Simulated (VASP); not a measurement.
A run of VASP 6.6.1 is set up as follows.

The input INCAR:

```
  PREC = Accurate
  ENCUT = 500
  EDIFF = 1E-6
  ISMEAR = 0
  SIGMA = 0.02
  LREAL = False
  LASPH = True
  NELM = 200
  ALGO = Normal
  ISIF = 2
  LWAVE = False
  LCHARG = False
  MAGMOM = 0 0 0 0 0 0
  LORBIT = 11
  LSORBIT = True
  GGA_COMPAT = False
  LORBMOM = True
  GGA = PE
  NBANDS = 30
```

The input KPOINTS:

```
regular mesh
0
Gamma
  8 8 8
```

Contents of POSCAR:

```
ZnS
1.0
    0.0000000000      2.7217879845      2.7217879845
    2.7217879845      0.0000000000      2.7217879845
    2.7217879845      2.7217879845      0.0000000000
Zn S
1 1
Direct
    0.0000000000      0.0000000000      0.0000000000
    0.7500000000      0.7500000000      0.7500000000
```

Potentials or basis: VASP PAW PBE potentials, release 64 (Zn, S).

Command:

```console
$ cat potpaw_PBE.64/Zn/POTCAR potpaw_PBE.64/S/POTCAR > POTCAR
$ mpirun -np 1 vasp_ncl > vasp.out
```

Task: Estimate the net moment.

Result: 0.00 μB per cell.

Task: What does it give for the pressure?

Result: 0.1 GPa.

Moments on the atoms (μB; x, y, z):
```
Zn  0.00 0.00 0.00
S   0.00 0.00 0.00
```

Cost: the PBE single point with spin-orbit coupling behind this (2 atoms in its input) needed 1.9 min on one MPI rank of Intel Xeon 8481C. The host was shared with other jobs.
